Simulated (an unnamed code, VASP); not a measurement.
## Sr: VASP beside the unnamed code

```
Sr
1.0
     4.33564    0.00000    0.00000
    -2.16782    3.75477    0.00000
     0.00000    0.00000   14.19273
Sr
4
Direct
  0.00000 0.00000 0.00000
  0.00000 0.00000 0.50000
  0.33333 0.66667 0.25000
  0.66667 0.33333 0.75000
```

Alike in both runs: functional revPBE; k mesh 9 × 9 × 3; occupations fermi-dirac, width 0.1 eV; no spin polarisation.

The unnamed code relaxed the structure, and its values are those at the end. VASP's run is a single point on that final structure, the one shown.

|  | VASP | unnamed code |
| --- | --- | --- |
| version | VASP 6.6.1 | unnamed code |
| potentials or method | VASP PAW PBE potentials, release 64 (Sr_sv) | plane waves (420 eV) with PAW, scalar-relativistic |
| plane-wave cutoff (eV) | 520 | 420 |
| valence electrons in the cell | 40 | 40 |

```csv
,VASP,unnamed code,unnamed code less VASP
pressure (GPa),0.0,0.0,-0.01
```

VASP's potentials were made for PBE, not for revPBE. The functional is the same, so the differences come from potentials, cutoffs and numerics.

How long it took:

|  | VASP | unnamed code |
| --- | --- | --- |
| wall time | not given | 16 s |
| run on | 1 core | 2 threads |
| processor | virtual AMD Turin | Arm Neoverse V1 |
| launch command | `mpirun -np 1 vasp_std > vasp.out` | not recorded |

Each run was timed once on a host shared with other jobs, which can slow it. The unnamed code's time covers its whole relaxation, of 4 steps. The unnamed code was a development build. These times show the scale of the cost.
